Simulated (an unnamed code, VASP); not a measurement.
# Al4O: VASP beside the unnamed code

The input INCAR:

```
PREC     = Accurate       # precision mode
ENCUT    = 600            # plane-wave cutoff, eV
EDIFF    = 1E-6           # SCF threshold, eV
ISMEAR   = 0              # smearing method
SIGMA    = 0.1            # smearing width, eV
LREAL    = F              # projectors in reciprocal space
LASPH    = T              # aspherical terms in the spheres
NELM     = 60             # most SCF steps
ALGO     = Fast           # electronic algorithm
ISIF     = 3              # what is computed and relaxed
LWAVE    = F              # write WAVECAR
LCHARG   = F              # write CHGCAR
GGA      = PE             # functional
IBRION   = 2              # ionic algorithm
NSW      = 100            # ionic steps
EDIFFG   = -0.01          # ionic threshold
```

The input KPOINTS:

```
Automatic mesh
0
Gamma
  8 14 4
```

File POSCAR:

```
Al4O
1.0
    5.1388172605      0.0000000000      0.0000000000
    0.0000000000      2.9086723755      0.0000000000
   -2.3949996551      0.0000000000      9.9083281263
Al O
8 2
Direct
    0.6366955516      0.2500000000      0.1075495287
    0.1452604335      0.7500000000      0.1145748014
    0.8547395665      0.2500000000      0.8854251986
    0.3633044484      0.7500000000      0.8924504713
    0.6701668775      0.7500000000      0.6188180346
    0.1304632996      0.2500000000      0.6689674490
    0.8695367004      0.7500000000      0.3310325510
    0.3298331225      0.2500000000      0.3811819654
    0.5828425967      0.7500000000      0.4166049839
    0.4171574033      0.2500000000      0.5833950161
```

Input for the unnamed code:

```yaml
crystal:
  lattice:
    - [5.1388172605, 0.0, 0.0]
    - [0.0, 2.9086723755, 0.0]
    - [-2.3949996551, 0.0, 9.9083281263]
  atoms:
    - { symbol: Al, position: [0.6366955516, 0.25, 0.1075495287] }
    - { symbol: Al, position: [0.1452604335, 0.75, 0.1145748014] }
    - { symbol: Al, position: [0.8547395665, 0.25, 0.8854251986] }
    - { symbol: Al, position: [0.3633044484, 0.75, 0.8924504713] }
    - { symbol: Al, position: [0.6701668775, 0.75, 0.6188180346] }
    - { symbol: Al, position: [0.1304632996, 0.25, 0.668967449] }
    - { symbol: Al, position: [0.8695367004, 0.75, 0.331032551] }
    - { symbol: Al, position: [0.3298331225, 0.25, 0.3811819654] }
    - { symbol: O, position: [0.5828425967, 0.75, 0.4166049839] }
    - { symbol: O, position: [0.4171574033, 0.25, 0.5833950161] }
basis:
  ecutwfc: 420
kpoints:
  mp_grid: { grid: [8, 14, 4] }
hamiltonian:
  xc: pbe
scf:
  occupations: { method: gaussian, width: 0.1 }
output:
  forces: true
  stress: true
  eigenvalues: true
relax:
  adjacent_minimum: "off"
  f_tol: 0.01
  max_steps: 80
  cell: { stress_tol: 0.05 }
```

Change from the starting cell: the structure that the rattled cell fell into.

Alike in both runs: task relaxation of cell and atoms; functional PBE; k mesh 8 × 14 × 4; occupations gaussian, width 0.1 eV; no spin polarisation.

|  | VASP | unnamed code |
| --- | --- | --- |
| version | VASP 6.6.1 | unnamed code |
| potentials or method | VASP PAW PBE potentials, release 64 (Al, O), cutoff 600 eV | scalar-relativistic, plane waves, PAW |
| valence electrons in the cell | 36 | 36 |

```csv
,VASP,unnamed code,unnamed code less VASP
"gap on the k mesh at the Fermi level, each at its own relaxed structure (eV)",none,none,-
relaxed volume (Å³/atom),14.79,14.82,+0.028
relaxed length of the cell vector where the two differ most in proportion (Å),10.256,10.270,+0.0139
```

A gap of «none» marks a metal or a gap that the smearing closes.

Time and hardware:

|  | VASP | unnamed code |
| --- | --- | --- |
| wall time | not given | 81 s |
| run on | 1 core | 1 thread |
| processor | virtual AMD Turin | AMD EPYC 9R45 (Zen 5) |
| launch command | `mpirun -np 1 vasp_std > vasp.out` | `dft run input.yaml --threads 1 --pin off --max-ram 2560MiB --backend cpu --events-out ev --progress --plain --runs-dir out` |

Each run was timed once on a host shared with other jobs, which can slow it. The unnamed code's time covers its whole relaxation, of 9 steps. The unnamed code was a development build. These times show the scale of the cost.
